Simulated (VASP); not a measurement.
Input of a VASP 6.6.1 run:

Contents of INCAR:

```
  ALGO = Normal
  EDIFF = 1E-6
  ENCUT = 600
  GGA = PE
  GGA_COMPAT = F
  ISIF = 2
  ISMEAR = 0
  LASPH = T
  LCHARG = F
  LMAXMIX = 6
  LREAL = F
  LWAVE = F
  NBANDS = 14
  NELM = 200
  PREC = Accurate
  SIGMA = 0.1
```

KPOINTS

```
k-points
0
Gamma
  18 18 18
```

Contents of POSCAR:

```
ErO
1.0
    0.0000000000      2.5999006638      2.5999006638
    2.5999006638      0.0000000000      2.5999006638
    2.5999006638      2.5999006638      0.0000000000
Er O
1 1
Direct
    0.2500000000      0.2500000000      0.2500000000
    0.0000000000      0.0000000000      0.0000000000
```

Potentials or basis: VASP PAW PBE potentials, release 64 (Er_3, O), 4f in core.

Command:

```sh
$ cat potpaw_PBE.64/Er_3/POTCAR potpaw_PBE.64/O/POTCAR > POTCAR
$ mpirun -np 1 vasp_std > vasp.out
```

Problem. Predict the band gap on the k mesh.

Solution. Zero (an odd number of electrons rules out a gap without spin polarisation).

Problem. Predict the pressure.

Solution. 1.4 GPa.

Caveat: spin-orbit coupling is left out, which moves the levels of the heavy elements; the 4f electrons are frozen in the core, so they carry no moment and show no levels; an odd number of electrons without spin polarisation forces a metal; a magnetic or distorted state may lie lower; the run has no spin polarisation. Spin polarisation is off, so any magnetic state and its effect on volume and gap are missing.

Time and hardware: the PBE single point behind this (2 atoms in its input) took 62 s (wall time) on one MPI rank of Intel Xeon 6975P-C (Granite Rapids). The host was shared with other jobs, which can slow a run.
